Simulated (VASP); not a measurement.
# WS2 (P6_3/mmc) in VASP: a series of runs

Runs on WS2. Level: PBE+D3(BJ). Tasks: single point, relaxation of shape and atoms at fixed volume.

All numbers are computed with VASP 6.6.1; they aren't measurements. Logs are shortened: lines on timing, memory, paths and dates and some standing lists are left out, and cuts for length are marked.

## Step 1: The cell of the first run

Symmetry: P6_3/mmc, No. 194, hexagonal system. The conventional cell has a = 3.154 Å, b = 3.154 Å, c = 12.143 Å, α = 90.00°, β = 90.00°, γ = 120.00°. W (site symmetry -6m2) has 6 S at 2.41 Å and 6 W at 3.15 Å within 3.2 Å. S (site symmetry 3m) has 3 W at 2.41 Å and 7 S at 3.15 Å within 3.2 Å.

## Step 2: Single point, PBE+D3(BJ)

File INCAR:

```
SYSTEM = WS2
ALGO = Normal
EDIFF = 1E-6
ENCUT = 520
GGA = PE
ISIF = 2
ISMEAR = 0
IVDW = 12
LASPH = .TRUE.
LCHARG = .FALSE.
LREAL = .FALSE.
LWAVE = .FALSE.
NBANDS = 35
NELM = 100
PREC = Accurate
SIGMA = 0.02
```

File KPOINTS:

```
k-points
0
G
  12 12 4
  0 0 0
```

File POSCAR:

```
WS2
1.0
    3.1537892814      0.0000000000      0.0000000000
   -1.5768946407      2.7312616359      0.0000000000
    0.0000000000      0.0000000000     12.1432905072
W S
2 4
Direct
    0.3333333333      0.6666666667      0.2500000000
    0.6666666667      0.3333333333      0.7500000000
    0.3333333333      0.6666666667      0.6203061715
    0.6666666667      0.3333333333      0.1203061715
    0.3333333333      0.6666666667      0.8796938285
    0.6666666667      0.3333333333      0.3796938285
```

Potentials or basis: VASP PAW PBE potentials, release 64 (W_sv, S).

The run is started by

```bash
$ cat potpaw_PBE.64/W_sv/POTCAR potpaw_PBE.64/S/POTCAR > POTCAR
$ mpirun -np 1 vasp_std > vasp.out
```

OUTCAR:

```text
SYSTEM = WS2
   EDIFF = 1E-6
   ENCUT = 520
   GGA = PE
   ISIF = 2
   ISMEAR = 0
   IVDW = 12
   LASPH = .TRUE.
   LREAL = .FALSE.
   NELM = 100
   PREC = Accurate
 IVDW          = 12

 ion  position               nearest neighbor table
   1  0.333  0.667  0.250-   4 2.41   6 2.41   4 2.41   6 2.41   4 2.41   6 2.41
   2  0.667  0.333  0.750-   3 2.41   5 2.41   3 2.41   5 2.41   3 2.41   5 2.41
   3  0.333  0.667  0.620-   2 2.41   2 2.41   2 2.41
   4  0.667  0.333  0.120-   1 2.41   1 2.41   1 2.41
   5  0.333  0.667  0.880-   2 2.41   2 2.41   2 2.41
   6  0.667  0.333  0.380-   1 2.41   1 2.41   1 2.41

  LATTYP: Found a hexagonal cell.
 ALAT       =     3.1537892814
 C/A-ratio  =     3.8503810571

  Lattice vectors:

 A1 = (   3.1537892814,   0.0000000000,   0.0000000000)
 A2 = (  -1.5768946407,   2.7312616359,   0.0000000000)
 A3 = (   0.0000000000,   0.0000000000,  12.1432905072)

Analysis of symmetry for initial positions (statically):
=====================================================================
 Subroutine PRICEL returns:
 Original cell was already a primitive cell.

 Routine SETGRP: Setting up the symmetry group for a
 hexagonal supercell.

 Subroutine GETGRP returns: Found 24 space group operations
 (whereof 12 operations were pure point group operations)
 out of a pool of 24 trial point group operations.

The static configuration has the point symmetry D_3d.
 The point group associated with its full space group is D_6h.

Analysis of symmetry for dynamics (positions and initial velocities):
=====================================================================
 Subroutine PRICEL returns:
 Original cell was already a primitive cell.

 Routine SETGRP: Setting up the symmetry group for a
 hexagonal supercell.

 Subroutine GETGRP returns: Found 24 space group operations
 (whereof 12 operations were pure point group operations)
 out of a pool of 24 trial point group operations.

The dynamic configuration has the point symmetry D_3d.
 The point group associated with its full space group is D_6h.

 Subroutine INISYM returns: Found 24 space group operations
 (whereof 12 operations are pure point group operations),
 and found     1 'primitive' translations

----------------------------------------------------------------------------------------

[... 101 lines left out ...]
   LREAL  =      F    real-space projection
   EDIFFG = 0.1E-04   stopping-criterion for IOM
   NSW    =      0    number of steps for IOM
   IBRION =     -1    ionic relax: 0-MD 1-quasi-New 2-CG
   NFREE  =      0    steps in history (QN), initial steepest desc. (CG)
   ISIF   =      2    stress and relaxation
   ISYM   =      2    0-nonsym 1-usesym 2-fastsym
   POTIM  = 0.5000    time-step for ionic-motion
   TEBEG  =    0.0;   TEEND  =   0.0 temperature during run
   PSTRESS=    0.0 pullay stress
   NELECT =      52.0000    total number of electrons
   NUPDOWN=      -1.0000    fix difference up-down
   EMIN   =  10.00;   EMAX   =-10.00  energy-range for DOS
   EFERMI =   0.00;   METHOD = LEGACY
   ISMEAR =     0;   SIGMA  =   0.02  broadening in eV -4-tet -1-fermi 0-gaus
   EFERMI_NEDOS =   21; number of points for ismear=-14 and -15
   IALGO  =     38    algorithm
   IMIX   =      4    mixing-type and parameters
     AMIX     =   0.40;   BMIX     =  1.00
     AMIX_MAG =   1.60;   BMIX_MAG =  1.00
  volume/ion in A,a.u.               =      17.43       117.65
  Fermi-wavevector in a.u.,A,eV,Ry     =   1.296876  2.450740 22.883471  1.681888
  Thomas-Fermi vector in A             =   2.428304
   LORBIT       =      0    0 simple, 1 ext, 2 COOP (PROOUT), +10 PAW based schemes
   GGA     = PE    functional components
   LHFCALC =     F    Hartree Fock is set to
   AEXX    =    0.0000 exact exchange contribution
   IVDW    =    12    specifies the selected vdW correction
   LEPSILON=     F    determine dielectric tensor
   LRPA    =     F    only Hartree local field effects (RPA)
 non-spin polarized calculation
 Gauss-broadening in eV      SIGMA  =   0.02
  energy-cutoff  :      520.00
  volume of cell :      104.60
 maximum number of plane-waves:      2841
 NGX is ok and might be reduce to    24
   NGX = 11   NGY = 11   NGZ = 45

 number of electron      51.9999999 magnetization

 Free energy of the ion-electron system (eV)
  ---------------------------------------------------
  ext. energy  EPLUGINS =         0.00000000
  ---------------------------------------------------
  free energy    TOTEN  =       -47.18925220 eV

  energy without entropy =      -47.18925220  energy(sigma->0) =      -47.18925220

 E-fermi :   7.9225     XC(G=0): -11.0782

 val. band max:        7.7288848339   @ k =   0.0000   0.0000   0.0000
 cond. band min:       8.6365123228   @ k =   0.1667   0.1667   0.0000
 fundamental gap:      0.9076274890
 Fermi energy:         7.9225241314

 k-point     1 :       0.0000    0.0000    0.0000
  band No.  band energies     occupation
      1     -66.9189      2.00000
      2     -66.9188      2.00000
      3     -31.1765      2.00000
      4     -31.1765      2.00000
      5     -30.9981      2.00000
      6     -30.9981      2.00000
[... 901 lines left out ...]
     34      11.7299      0.00000
     35      13.4720      0.00000

 [... further k-points ...]

------------------------ aborting loop because EDIFF is reached ----------------------------------------

 Edisp (eV)   -2.61071

 E8    (eV) :    -1.0971

  FORCE on cell =-STRESS in cart. coord.  units (eV):
  Direction    XX          YY          ZZ          XY          YZ          ZX
  --------------------------------------------------------------------------------------
  -------------------------------------------------------------------------------------
  Total      -0.00799    -0.00799    -0.03893    -0.00000     0.00000     0.00000
  in kB      -0.12236    -0.12236    -0.59623    -0.00000     0.00000     0.00000
  external pressure =       -0.28 kB  Pullay stress =        0.00 kB

 VOLUME and BASIS-vectors are now :
 -----------------------------------------------------------------------------
  energy-cutoff  :      520.00
  volume of cell :      104.60
      direct lattice vectors                 reciprocal lattice vectors
     3.153789281  0.000000000  0.000000000     0.317078889  0.183065582  0.000000000
    -1.576894641  2.731261636  0.000000000     0.000000000  0.366131163  0.000000000
     0.000000000  0.000000000 12.143290507     0.000000000  0.000000000  0.082350002

 POSITION                                       TOTAL-FORCE (eV/Angst)
 -----------------------------------------------------------------------------------
     -0.00000      1.82084      3.03582        -0.000000      0.000000      0.000000
      1.57689      0.91042      9.10747         0.000000     -0.000000      0.000000
     -0.00000      1.82084      7.53256        -0.000000     -0.000000     -0.001129
      1.57689      0.91042      1.46091         0.000000     -0.000000     -0.001129
     -0.00000      1.82084     10.68238        -0.000000     -0.000000      0.001129
      1.57689      0.91042      4.61073         0.000000      0.000000      0.001129
 -----------------------------------------------------------------------------------
    total drift:                               -0.000000      0.000000     -0.000000

  FREE ENERGIE OF THE ION-ELECTRON SYSTEM (eV)
  ---------------------------------------------------
  free  energy   TOTEN  =       -49.7999591475 eV

  energy  without entropy=      -49.7999591475  energy(sigma->0) =      -49.79995915
```

OSZICAR:

```text
N       E                     dE             d eps       ncg     rms          rms(c)
DAV:   1     0.510541494069E+03    0.51054E+03   -0.28413E+04  4358   0.149E+03
DAV:   2    -0.166330746543E+02   -0.52717E+03   -0.50926E+03  4590   0.411E+02
DAV:   3    -0.490493395673E+02   -0.32416E+02   -0.31846E+02  4940   0.969E+01
DAV:   4    -0.498532735783E+02   -0.80393E+00   -0.79977E+00  4864   0.157E+01
DAV:   5    -0.498690557115E+02   -0.15782E-01   -0.15771E-01  4820   0.235E+00    0.383E+01
DAV:   6    -0.475560768270E+02    0.23130E+01   -0.81384E+00  4530   0.192E+01    0.165E+01
DAV:   7    -0.473368972016E+02    0.21918E+00   -0.26870E+00  4309   0.851E+00    0.674E+00
DAV:   8    -0.471894772597E+02    0.14742E+00   -0.40862E-01  4498   0.443E+00    0.224E+00
DAV:   9    -0.471923508509E+02   -0.28736E-02   -0.53482E-02  4810   0.119E+00    0.121E+00
DAV:  10    -0.471898144035E+02    0.25364E-02   -0.27724E-02  4708   0.107E+00    0.419E-01
DAV:  11    -0.471892665894E+02    0.54781E-03   -0.48217E-03  4392   0.429E-01    0.196E-01
DAV:  12    -0.471892359108E+02    0.30679E-04   -0.19255E-04  4529   0.810E-02    0.880E-02
DAV:  13    -0.471892510252E+02   -0.15114E-04   -0.37543E-05  4426   0.359E-02    0.547E-02
DAV:  14    -0.471892532876E+02   -0.22623E-05   -0.24870E-05  4714   0.288E-02    0.375E-02
DAV:  15    -0.471892521434E+02    0.11442E-05   -0.39456E-06  4119   0.138E-02    0.200E-02
DAV:  16    -0.471892521988E+02   -0.55418E-07   -0.11755E-06  2370   0.486E-03
   1 F= -.49799959E+02 E0= -.49799959E+02  d E =-.381132E-45
```

stdout:

```text
POSCAR found type information on POSCAR W S
 POSCAR found :  2 types and       6 ions
 scaLAPACK will be used
 LDA part: xc-table for (Slater+PW92), standard interpolation
 POSCAR, INCAR and KPOINTS ok, starting setup
 FFT: planning ... GRIDC
 FFT: planning ... GRID_SOFT
 FFT: planning ... GRID
 WAVECAR not read
 entering main loop
```

Run time: 4.3 min. Hardware: 1 thread of AMD EPYC 7R13, shared host; peak memory 0.3 GiB.

Results:

```yaml
Free_energy: -49.8000 eV
Pressure: 0.0 GPa
Band_gap_on_the_k_mesh: 0.91 eV, indirect (least direct gap 1.84 eV)
Dispersion_energy_per_atom: -0.435 eV
```

Levels at points of the mesh, in eV from the valence-band top:
```
           k point  band 24  band 25  band 26  band 27  band 28  band 29
(0.00, 0.00, 0.00)    -1.42    -1.28     0.00     2.26     2.26     2.28
(0.50, 0.00, 0.00)    -1.78    -1.77    -1.56     2.29     2.34     2.55
(0.00, 0.00, 0.50)    -2.24    -0.31    -0.31     2.25     2.25     2.25
(0.50, 0.00, 0.50)    -1.90    -1.65    -1.65     2.31     2.31     2.75
```

Caveat: spin-orbit coupling is left out, which moves the levels of the heavy elements.

## Step 3: Single point, PBE+D3(BJ) (volume scaled by 1.10, then relaxed in part)

File INCAR:

```
PREC = Accurate ; ENCUT = 520
EDIFF = 1E-7 ; ISMEAR = 0
SIGMA = 0.02 ; LREAL = F
LASPH = T ; NELM = 60
ALGO = Normal ; ISIF = 2
LWAVE = F ; LCHARG = F
GGA = PE ; IVDW = 12
NBANDS = 35
```

File KPOINTS:

```
regular mesh
0
Gamma
  12 12 4
```

File POSCAR:

```
WS2
1.0
    3.1789161025      0.0000000000      0.0000000000
   -1.5894580513      2.7530221013      0.0000000000
    0.0000000000      0.0000000000     13.1472915870
W S
2 4
Direct
    0.3333333333      0.6666666667      0.2500000000
    0.6666666667      0.3333333333      0.7500000000
    0.3333333333      0.6666666667      0.6304156396
    0.6666666667      0.3333333333      0.1304156396
    0.3333333333      0.6666666667      0.8695843604
    0.6666666667      0.3333333333      0.3695843604
```

Potentials or basis: VASP PAW PBE potentials, release 64 (W_sv, S).

The run is started by

```bash
$ cat potpaw_PBE.64/W_sv/POTCAR potpaw_PBE.64/S/POTCAR > POTCAR
$ mpirun -np 1 vasp_std > vasp.out
```

Wall time 6.5 min (1 thread of Oxide Virtual Turin-like, shared host); peak memory 0.31 GiB.

It converged, with:

```
Free energy                : -49.6968 eV
Pressure                   : -2.5 GPa
Band gap on the k mesh     : 1.29 eV, indirect (least direct gap 1.80 eV)
Dispersion energy per atom : -0.393 eV
```

Forces in eV/Å, atoms in the order of the input:
```
W    0.000  0.000  0.000
W    0.000  0.000  0.000
S    0.000  0.000 -0.003
S    0.000  0.000 -0.003
S    0.000  0.000  0.003
S    0.000  0.000  0.003
```

Levels at points of the mesh, in eV from the valence-band top:
```csv
k point,band 22,band 23,band 24,band 25,band 26,band 27,band 28,band 29,band 30,band 31
"(0.00, 0.00, 0.00)",-2.02,-2.02,-1.75,-0.87,0.00,2.46,2.46,2.47,2.47,2.57
"(0.50, 0.00, 0.00)",-2.56,-1.73,-1.65,-1.42,-1.33,2.44,2.46,2.79,2.96,3.37
"(0.00, 0.00, 0.50)",-2.03,-2.03,-2.03,-0.29,-0.29,2.46,2.46,2.46,2.46,2.61
"(0.50, 0.00, 0.50)",-2.61,-1.69,-1.69,-1.37,-1.37,2.45,2.45,2.89,2.89,3.60
```

Caveat: the cell differs from its parent crystal (volume scaled by 1.10, then relaxed in part); spin-orbit coupling is left out, which moves the levels of the heavy elements. A k mesh can miss the band edges.

## Step 4: Relaxation of shape and atoms at fixed volume, PBE+D3(BJ) (volume scaled by 0.88)

File INCAR:

```
  PREC = Accurate
  ENCUT = 600
  EDIFF = 1E-7
  ISMEAR = 0
  SIGMA = 0.02
  LREAL = False
  LASPH = True
  NELM = 80
  ALGO = Normal
  ISIF = 4
  LWAVE = False
  LCHARG = False
  GGA = PE
  IVDW = 12
  IBRION = 2
  NSW = 50
  EDIFFG = -0.01
```

File KPOINTS:

```
Automatic mesh
0
Gamma
  12 12 4
```

File POSCAR:

```
WS2
1.0
    3.0629196191      0.0000000000      0.0000000000
   -1.5314598096      2.6525661999      0.0000000000
    0.0000000000      0.0000000000     11.3295644719
W S
2 4
Direct
    0.3333333333      0.6666666667      0.2500000000
    0.6666666667      0.3333333333      0.7500000000
    0.3333333333      0.6666666667      0.6120881691
    0.6666666667      0.3333333333      0.1120881691
    0.3333333333      0.6666666667      0.8879118309
    0.6666666667      0.3333333333      0.3879118309
```

The run is started by

```bash
$ cat potpaw_PBE.64/W_sv/POTCAR potpaw_PBE.64/S/POTCAR > POTCAR
$ mpirun -np 1 vasp_std > vasp.out
```

Run time: 13 min. Hardware: 1 thread of Oxide Virtual Turin-like, shared host; peak memory 0.31 GiB.

Results (log left out):

- Free energy: -49.4215 eV
- Energy gained by relaxing: 5.6 meV/atom
- Ionic steps: 5
- Pressure after relaxing: 11.8 GPa
- Largest force after relaxing: 0.003 eV/Å
- Band gap on the k mesh: 0.39 eV, indirect (least direct gap 1.72 eV)
- Dispersion energy per atom: -0.499 eV

Forces on the atoms (eV/Å):
```
W    0.000  0.000  0.000
W    0.000  0.000  0.000
S    0.000  0.000 -0.003
S    0.000  0.000 -0.003
S    0.000  0.000  0.003
S    0.000  0.000  0.003
```

Step by step:
```tsv
step	energy change (eV)	largest force (eV/Å)	pressure (GPa)	volume (Å³)
1	0.0000	0.6212	15.23	92.05
2	-0.0239	0.1705	11.29	92.05
3	-0.0277	0.0379	12.32	92.05
4	-0.0333	0.0094	11.86	92.05
5	-0.0335	0.0031	11.77	92.05
```

Final structure:
```xyz
6
Lattice="3.0712 0.0000 0.0000 -1.5356 2.6597 0.0000 0.0000 0.0000 11.2686" Properties=species:S:1:pos:R:3 pbc="T T T"
W     0.0000    1.7732    2.8172
W     1.5356    0.8866    8.4515
S     0.0000    1.7732    6.8691
S     1.5356    0.8866    1.2348
S     0.0000    1.7732   10.0339
S     1.5356    0.8866    4.3996
```

Levels at points of the mesh, in eV from the valence-band top:
```csv
k point,band 23,band 24,band 25,band 26,band 27,band 28,band 29,band 30
"(0.00, 0.00, 0.00)",-2.31,-1.92,-0.97,0.00,1.93,1.93,2.14,2.14
"(0.50, 0.00, 0.00)",-2.43,-2.32,-1.87,-1.76,2.27,2.37,2.47,2.88
"(0.00, 0.00, 0.50)",-2.41,-2.41,-0.26,-0.26,2.04,2.04,2.04,2.04
"(0.50, 0.00, 0.50)",-2.10,-2.10,-2.04,-2.04,2.40,2.40,2.73,2.73
```

Caveat: the cell differs from its parent crystal (volume scaled by 0.88); spin-orbit coupling is left out, which moves the levels of the heavy elements. A k mesh can miss the band edges.

## Step 5: The runs side by side

| task | cell | cutoff (eV) | gap on the mesh (eV) | pressure (GPa) |
| --- | --- | --- | --- | --- |
| single point | a = 3.154, b = 3.154, c = 12.143 Å, angles 90.0, 90.0, 120.0°, 6 atoms | 520 | 0.91 | 0.0 |
| single point | a = 3.179, b = 3.179, c = 13.147 Å, angles 90.0, 90.0, 120.0°, 6 atoms | 520 | 1.29 | -2.5 |
| relaxation of shape and atoms at fixed volume | relaxed from a = 3.063, b = 3.063, c = 11.330 Å, angles 90.0, 90.0, 120.0°, 6 atoms | 600 | 0.39 | 11.8 |

Alike in all rows: level PBE+D3(BJ); potentials or basis VASP PAW PBE potentials, release 64 (W_sv, S); no spin polarisation; k mesh 12 × 12 × 4; smearing gaussian 0.02 eV.

Caveats: spin-orbit coupling is left out, which moves the levels of the heavy elements.

Total energies depend on the potentials used, so only differences within one code and one set of settings carry meaning.
